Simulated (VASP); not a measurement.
Runs of VASP 6.6.1 on W. The structure is that of space group Im-3m (No. 229), or close to it. The cells are those of the table. 

```csv
cell,gap on the mesh (eV),pressure (GPa)
"a = 2.666 Å, angles 109.5°, 1 atom",none,(a)
"a = 2.741 Å, angles 109.5°, 1 atom",none,6.5
"a = 2.704 Å, angles 109.5°, 1 atom",none,(b)
"a = 2.777 Å, angles 109.5°, 1 atom",none,-5.4
"a = 2.812 Å, angles 109.5°, 1 atom",none,-15.3
```

Alike in all rows: task single point; level PBE; potentials or basis VASP PAW PBE potentials, release 64 (W_sv); no spin polarisation; k mesh 12 × 12 × 12; cutoff (eV) 500; smearing methfessel-paxton 0.1 eV.

**Question.** Fill in the values left out.

**Answer.** (a) 38.3; (b) 20.8.

Caveats: spin-orbit coupling is left out, which moves the levels of the heavy elements; the cell stands under pressure (at least some runs); the cell stands under tension (at least some runs).

A k mesh can miss the band edges, and the runs leave out spin-orbit coupling on W.

A gap of «none» marks levels without a gap at the run's occupations.

Cost: 5 timed runs behind this (PBE single point) needed 14 to 17 s of wall time each (median 16 s), on one MPI rank of Intel Xeon 8259CL. Launch command: `mpirun -np 1 vasp_std > vasp.out`. The hosts were shared with other jobs.
